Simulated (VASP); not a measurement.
# Sn3C5 (Cmmm) in VASP: single point with PBE

Aim: the single point of Sn3C5 with PBE.

Everything below comes from runs of VASP 6.6.1. Logs are shortened: lines on timing, memory, paths and dates and some standing lists are left out, and cuts for length are marked.

## 1. The cell of the first run

Symmetry: Cmmm, No. 65, orthorhombic system. Conventional cell: a = 4.264 Å, b = 12.319 Å, c = 13.161 Å, α = 90.00°, β = 90.00°, γ = 90.00°. Sn (site symmetry m) has 11 Sn at 3.10 to 4.66 Å and 8 C at 4.45 to 4.90 Å within 5.0 Å. Sn (site symmetry m2m) has 11 Sn at 3.09 to 4.26 Å within 4.3 Å. C (site symmetry 2mm) has 3 C at 1.42 Å within 1.9 Å. Within 1.9 Å of C (site symmetry m) lie 3 C at 1.42 Å. C (site symmetry m) has 3 C at 1.42 Å within 1.9 Å.

## 2. Single point, PBE

The input, INCAR:

```
SYSTEM = Sn3C5
PREC = Accurate
ENCUT = 520
EDIFF = 1E-7
ISMEAR = 0
SIGMA = 0.1
LREAL = Auto
LASPH = .TRUE.
NELM = 60
ALGO = Fast
ISIF = 2
LWAVE = .FALSE.
LCHARG = .TRUE.
GGA = PE
LELF = .TRUE.
LVHAR = .TRUE.
NBANDS = 76
```

The input, KPOINTS:

```
Automatic mesh
0
G
  8 8 4
  0 0 0
```

The input, POSCAR:

```
Sn3C5
1.0
    2.1318423564     -6.1595413178      0.0000000000
    2.1318423564      6.1595413178      0.0000000000
    0.0000000000      0.0000000000     13.1606274832
Sn C
6 10
Direct
    0.3412543626      0.6587456374      0.6686884457
    0.6587456374      0.3412543626      0.6686884457
    0.6587456374      0.3412543626      0.3313115543
    0.3412543626      0.6587456374      0.3313115543
    0.8744432278      0.1255567722      0.5000000000
    0.1255567722      0.8744432278      0.5000000000
    0.3332468056      0.3332468056      0.0000000000
    0.0667424626      0.2667488331      0.0000000000
    0.1332577937      0.5332605454      0.0000000000
    0.2667488331      0.0667424626      0.0000000000
    0.8667422063      0.4667394546      0.0000000000
    0.9332575374      0.7332511669      0.0000000000
    0.5332605454      0.1332577937      0.0000000000
    0.4667394546      0.8667422063      0.0000000000
    0.7332511669      0.9332575374      0.0000000000
    0.6667531944      0.6667531944      0.0000000000
```

Potentials or basis: VASP PAW PBE potentials, release 64 (Sn_d, C).

The run is started by

```console
cat potpaw_PBE.64/Sn_d/POTCAR potpaw_PBE.64/C/POTCAR > POTCAR
mpirun -np 1 vasp_std > vasp.out
```

OUTCAR:

```text
SYSTEM = Sn3C5
   PREC = Accurate
   ENCUT = 520
   EDIFF = 1E-7
   ISMEAR = 0
   LREAL = Auto
   LASPH = .TRUE.
   NELM = 60
   ISIF = 2
   GGA = PE

 ion  position               nearest neighbor table
   1  0.341  0.659  0.669-   2 3.10   2 3.10   5 3.10   5 3.10   6 3.46
   2  0.659  0.341  0.669-   1 3.10   1 3.10   6 3.10   6 3.10   5 3.46
   3  0.659  0.341  0.331-   4 3.10   4 3.10   6 3.10   6 3.10   5 3.46
   4  0.341  0.659  0.331-   3 3.10   3 3.10   5 3.10   5 3.10   6 3.46
   5  0.874  0.126  0.500-   6 3.09   4 3.10   1 3.10   1 3.10   4 3.10   3 3.46   2 3.46   6 3.73
                             6 3.73
   6  0.126  0.874  0.500-   5 3.09   3 3.10   2 3.10   2 3.10   3 3.10   4 3.46   1 3.46   5 3.73
                             5 3.73
   7  0.333  0.333  0.000-   8 1.42  10 1.42  16 1.42
   8  0.067  0.267  0.000-   9 1.42   7 1.42  15 1.42
   9  0.133  0.533  0.000-   8 1.42  11 1.42  14 1.42
  10  0.267  0.067  0.000-  13 1.42   7 1.42  12 1.42
  11  0.867  0.467  0.000-  12 1.42   9 1.42  13 1.42
  12  0.933  0.733  0.000-  11 1.42  16 1.42  10 1.42
  13  0.533  0.133  0.000-  10 1.42  14 1.42  11 1.42
  14  0.467  0.867  0.000-  15 1.42  13 1.42   9 1.42
  15  0.733  0.933  0.000-  14 1.42  16 1.42   8 1.42
  16  0.667  0.667  0.000-  12 1.42  15 1.42   7 1.42

  LATTYP: Found a base centered orthorhombic cell.
 ALAT       =     4.2636847128
 B/A-ratio  =     2.8893043143
 C/A-ratio  =     3.0866793325

  Lattice vectors:

 A1 = (   2.1318423564,  -6.1595413178,   0.0000000000)
 A2 = (   2.1318423564,   6.1595413178,   0.0000000000)
 A3 = (   0.0000000000,   0.0000000000,  13.1606274832)

Analysis of symmetry for initial positions (statically):
=====================================================================
 Subroutine PRICEL returns:
 Original cell was already a primitive cell.

 Routine SETGRP: Setting up the symmetry group for a
 base centered orthorhombic supercell.

 Subroutine GETGRP returns: Found  8 space group operations
 (whereof  8 operations were pure point group operations)
 out of a pool of  8 trial point group operations.

The static configuration has the point symmetry D_2h.

Analysis of symmetry for dynamics (positions and initial velocities):
=====================================================================
 Subroutine PRICEL returns:
 Original cell was already a primitive cell.

 Routine SETGRP: Setting up the symmetry group for a
 base centered orthorhombic supercell.

 Subroutine GETGRP returns: Found  8 space group operations
 (whereof  8 operations were pure point group operations)
 out of a pool of  8 trial point group operations.

The dynamic configuration has the point symmetry D_2h.

 Subroutine INISYM returns: Found  8 space group operations
 (whereof  8 operations are pure point group operations),
 and found     1 'primitive' translations

----------------------------------------------------------------------------------------

                                     Primitive cell

  volume of cell :     345.6289

  direct lattice vectors                    reciprocal lattice vectors
     2.131842356 -6.159541318  0.000000000     0.234538918 -0.081174876  0.000000000
     2.131842356  6.159541318  0.000000000     0.234538918  0.081174876  0.000000000
     0.000000000  0.000000000 13.160627483     0.000000000  0.000000000  0.075984219

  length of vectors
     6.518028926  6.518028926 13.160627483     0.248189171  0.248189171  0.075984219

  position of ions in fractional coordinates (direct lattice)
     0.341254363  0.658745637  0.668688446
     0.658745637  0.341254363  0.668688446
     0.658745637  0.341254363  0.331311554
     0.341254363  0.658745637  0.331311554
     0.874443228  0.125556772  0.500000000
     0.125556772  0.874443228  0.500000000
[... 8 lines left out ...]
     0.733251167  0.933257537  0.000000000
     0.666753194  0.666753194  0.000000000

  ion indices of the primitive-cell ions
   primitive index   ion index
                 1           1
                 2           2
                 3           3
                 4           4
                 5           5
                 6           6
[... 8 lines left out ...]
                15          15
                16          16

----------------------------------------------------------------------------------------

 KPOINTS: Automatic mesh

Automatic generation of k-mesh.
 Grid dimensions read from file:
 generate k-points for:    8    8    4

 Generating k-lattice:

  Cartesian coordinates                     Fractional coordinates (reciprocal lattice)
     0.029317365 -0.010146859  0.000000000     0.125000000  0.000000000  0.000000000
     0.029317365  0.010146859  0.000000000     0.000000000  0.125000000  0.000000000
     0.000000000  0.000000000  0.018996055     0.000000000  0.000000000  0.250000000

  Length of vectors
     0.031023646  0.031023646  0.018996055

  Shift w.r.t. Gamma in fractional coordinates (k-lattice)
     0.000000000  0.000000000  0.000000000

 Subroutine IBZKPT returns following result:
 ===========================================

 Found     63 irreducible k-points:

 Following reciprocal coordinates:
            Coordinates               Weight
  0.000000  0.000000  0.000000      1.000000
  0.125000  0.000000  0.000000      4.000000
  0.250000  0.000000  0.000000      4.000000
  0.375000  0.000000  0.000000      4.000000
  0.500000  0.000000  0.000000      2.000000
  0.125000  0.125000  0.000000      2.000000
[... 16 lines left out ...]
  0.125000  0.000000  0.250000      8.000000
  0.250000  0.000000  0.250000      8.000000
 [... further k-points ...]
   k-points           NKPTS =     63   k-points in BZ     NKDIM =     63   number of bands    NBANDS=     76
   number of dos      NEDOS =    301   number of ions     NIONS =     16
   total plane-waves  NPLWV = 225792
   dimension x,y,z NGX =    48 NGY =   48 NGZ =   98
   dimension x,y,z NGXF=    96 NGYF=   96 NGZF=  196
   ions per type =               6  10
   NGX,Y,Z   is equivalent  to a cutoff of  12.24, 12.24, 12.38 a.u.
   NGXF,Y,Z  is equivalent  to a cutoff of  24.49, 24.49, 24.76 a.u.
 SYSTEM =  Sn3C5
   PREC   = accura    normal or accurate (medium, high low for compatibility)
   ISTART =      0    job   : 0-new  1-cont  2-samecut
   ICHARG =      2    charge: 1-file 2-atom 10-const
   ISPIN  =      1    spin polarized calculation?
   LNONCOLLINEAR =      F non collinear calculations
   LSORBIT =      F    spin-orbit coupling
   LASPH  =      T    aspherical Exc in radial PAW
   ENCUT  =  520.0 eV  38.22 Ry    6.18 a.u.  12.12 12.12 24.47*2*pi/ulx,y,z
   NELM   =     60;   NELMIN=  2; NELMDL= -5     # of ELM steps
   EDIFF  = 0.1E-06   stopping-criterion for ELM
   LREAL  =      T    real-space projection
   EDIFFG = 0.1E-05   stopping-criterion for IOM
   NSW    =      0    number of steps for IOM
   IBRION =     -1    ionic relax: 0-MD 1-quasi-New 2-CG
   NFREE  =      0    steps in history (QN), initial steepest desc. (CG)
   ISIF   =      2    stress and relaxation
   ISYM   =      2    0-nonsym 1-usesym 2-fastsym
   POTIM  = 0.5000    time-step for ionic-motion
   TEBEG  =    0.0;   TEEND  =   0.0 temperature during run
   PSTRESS=    0.0 pullay stress
   NELECT =     124.0000    total number of electrons
   NUPDOWN=      -1.0000    fix difference up-down
   EMIN   =  10.00;   EMAX   =-10.00  energy-range for DOS
   EFERMI =   0.00;   METHOD = LEGACY
   ISMEAR =     0;   SIGMA  =   0.10  broadening in eV -4-tet -1-fermi 0-gaus
   EFERMI_NEDOS =   21; number of points for ismear=-14 and -15
   IALGO  =     68    algorithm
   IMIX   =      4    mixing-type and parameters
     AMIX     =   0.40;   BMIX     =  1.00
     AMIX_MAG =   1.60;   BMIX_MAG =  1.00
  volume/ion in A,a.u.               =      21.60       145.78
  Fermi-wavevector in a.u.,A,eV,Ry     =   1.163265  2.198252 18.411210  1.353186
  Thomas-Fermi vector in A             =   2.299817
   LORBIT       =      0    0 simple, 1 ext, 2 COOP (PROOUT), +10 PAW based schemes
   GGA     = PE    functional components
   LHFCALC =     F    Hartree Fock is set to
   AEXX    =    0.0000 exact exchange contribution
   IVDW    =     0    specifies the selected vdW correction
   LEPSILON=     F    determine dielectric tensor
   LRPA    =     F    only Hartree local field effects (RPA)
 non-spin polarized calculation
 RMM-DIIS sequential band-by-band and
 Gauss-broadening in eV      SIGMA  =   0.10
  energy-cutoff  :      520.00
  volume of cell :      345.63
 maximum number of plane-waves:      9340
   NGX = 25   NGY = 25   NGZ = 49

 number of electron     124.0000032 magnetization

 Free energy of the ion-electron system (eV)
  ---------------------------------------------------
  ext. energy  EPLUGINS =         0.00000000
  ---------------------------------------------------
  free energy    TOTEN  =      -113.67721486 eV

  energy without entropy =     -113.65895409  energy(sigma->0) =     -113.66808447

 E-fermi :   4.0491     XC(G=0):  -8.4487

 val. band max:        4.0485986507   @ k =   0.5000   0.5000   0.5000
 cond. band min:       4.0507185573   @ k =   0.5000   0.5000   0.2500
 fundamental gap:      0.0021199066
 Fermi energy:         4.0490948249

 k-point     1 :       0.0000    0.0000    0.0000
  band No.  band energies     occupation
      1     -17.6315      2.00000
      2     -17.5993      2.00000
      3     -17.5846      2.00000
      4     -17.5804      2.00000
      5     -17.5646      2.00000
      6     -17.5606      2.00000
[... 66 lines left out ...]
     73       8.1454      0.00000
     74       8.3016      0.00000

 k-point     2 :       0.1250    0.0000    0.0000
  band No.  band energies     occupation
      1     -17.6228      2.00000
      2     -17.5975      2.00000
      3     -17.5859      2.00000
      4     -17.5763      2.00000
      5     -17.5643      2.00000
      6     -17.5562      2.00000
[... 1686 lines left out ...]
 k-point    24 :       0.2500    0.0000    0.2500
  band No.  band energies     occupation
      1     -17.5980      2.00000
      2     -17.5911      2.00000
      3     -17.5902      2.00000
      4     -17.5643      2.00000
      5     -17.5633      2.00000
      6     -17.5459      2.00000
[... 66 lines left out ...]
     73       7.8542      0.00000
     74       8.5251      0.00000

 [... further k-points ...]

 [bands above 74 left out]

------------------------ aborting loop because EDIFF is reached ----------------------------------------

  FORCE on cell =-STRESS in cart. coord.  units (eV):
  Direction    XX          YY          ZZ          XY          YZ          ZX
  --------------------------------------------------------------------------------------
  -------------------------------------------------------------------------------------
  Total        0.3671813      0.2471652     -0.0499109      0.0000000      0.0000000      0.0000000
  in kB        1.7020842      1.1457449     -0.2313639      0.0000000      0.0000000      0.0000000
  external PRESSURE =       0.8721551 kB  Pullay stress =       0.0000000 kB

 VOLUME and BASIS-vectors are now :
 -----------------------------------------------------------------------------
  energy-cutoff  :      520.00
  volume of cell :      345.63
      direct lattice vectors                 reciprocal lattice vectors
     2.131842356 -6.159541318  0.000000000     0.234538918 -0.081174876  0.000000000
     2.131842356  6.159541318  0.000000000     0.234538918  0.081174876  0.000000000
     0.000000000  0.000000000 13.160627483     0.000000000  0.000000000  0.075984219

 POSITION                                       TOTAL-FORCE (eV/Angst)
 -----------------------------------------------------------------------------------
      2.13184      1.95560      8.80036        -0.000000      0.006282      0.004867
      2.13184     -1.95560      8.80036        -0.000000     -0.006282      0.004867
      2.13184     -1.95560      4.36027        -0.000000     -0.006282     -0.004867
      2.13184      1.95560      4.36027        -0.000000      0.006282     -0.004867
      2.13184     -4.61280      6.58031        -0.000000     -0.014757      0.000000
      2.13184      4.61280      6.58031        -0.000000      0.014757     -0.000000
[... 8 lines left out ...]
      3.55273      1.23195      0.00000        -0.000416      0.005864      0.000000
      2.84283      0.00000      0.00000        -0.000396     -0.000000      0.000000
 -----------------------------------------------------------------------------------
    total drift:                                0.000000      0.000000      0.000000

  FREE ENERGIE OF THE ION-ELECTRON SYSTEM (eV)
  ---------------------------------------------------
  free  energy   TOTEN  =      -113.6772148569 eV

  energy  without entropy=     -113.6589540877  energy(sigma->0) =     -113.66808447
```

Run time: 2.1 h. Hardware: 1 thread of Oxide Virtual Turin-like, shared host; peak memory 1.1 GiB.

Results:

```yaml
Free_energy: -113.6772 eV
Pressure: 0.1 GPa
Largest_force: 0.015 eV/Å
Band_gap_on_the_k_mesh: zero (bands 62 and 63 overlap by 0.90 eV)
```

Forces on the atoms (eV/Å):
```
Sn   0.000  0.006  0.005
Sn   0.000 -0.006  0.005
Sn   0.000 -0.006 -0.005
Sn   0.000  0.006 -0.005
Sn   0.000 -0.015  0.000
Sn   0.000  0.015  0.000
C    0.000  0.000  0.000
C    0.000  0.006  0.000
C    0.000 -0.006  0.000
C    0.000 -0.006  0.000
C    0.000  0.006  0.000
C    0.000 -0.006  0.000
C    0.000  0.006  0.000
C    0.000 -0.006  0.000
C    0.000  0.006  0.000
C    0.000  0.000  0.000
```

Levels at points of the mesh, in eV from the Fermi level:
```
           k point  band 60  band 61  band 62  band 63  band 64  band 65
(0.00, 0.00, 0.00)    -1.19    -0.37     0.22     0.24     0.53     1.04
(0.50, 0.00, 0.00)    -2.28    -1.47    -0.87     0.37     0.70     0.90
(0.50, 0.50, 0.00)    -0.31     0.00     0.18     0.39     0.77     0.77
(0.00, 0.00, 0.50)    -1.19    -0.35     0.21     0.24     0.53     1.01
(0.50, 0.00, 0.50)    -2.25    -1.46    -0.85     0.29     0.62     0.91
(0.50, 0.50, 0.50)    -0.36     0.00     0.18     0.46     0.77     0.77
```

Caveat: spin-orbit coupling is left out, which moves the levels of the heavy elements.
